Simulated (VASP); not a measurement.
Bi3B, 8 atoms in the cell. It takes space group P6_3/mmc (No. 194, hexagonal). Conventional cell: a = 6.606 Å, b = 6.606 Å, c = 5.302 Å, α = 90.00°, β = 90.00°, γ = 120.00°. B (site symmetry -6m2) has 12 Bi at 3.26 to 3.30 Å within 4.3 Å. Bi (site symmetry mm2) has 4 B at 3.26 to 3.30 Å and 8 Bi at 3.27 to 3.31 Å within 4.3 Å. 

* Program: VASP 6.6.1
* Task: relaxation of cell and atoms
* Functional: PBE
* Potentials or basis: VASP PAW PBE potentials, release 64 (B, Bi_d)
* Cutoff: 600 eV
* k mesh: 3 × 3 × 4
* Occupations: gaussian, width 0.1 eV
* Spin: no spin polarisation
* Dipole correction: no
* Further INCAR settings: ALGO = Fast; EDIFF = 1e-06; IBRION = 2; EDIFFG = -0.04; NSW = 90; ISIF = 3

Potentials or basis: VASP PAW PBE potentials, release 64 (B, Bi_d).

Launch:

```sh
$ cat potpaw_PBE.64/B/POTCAR potpaw_PBE.64/Bi_d/POTCAR > POTCAR
$ mpirun -np 1 vasp_std > vasp.out
```

Hardware: 1 thread of AMD EPYC 9R45 96-Core Processor (Zen 5), with other jobs on the host.

Problem. How long does it take, and how much memory?

Solution. Run time: 48 min on 1 thread of AMD EPYC 9R45 96-Core Processor (Zen 5), with other jobs on the host, peak memory 0.4 GiB. Counts: scf iterations 382, k points 9, ion steps 36.
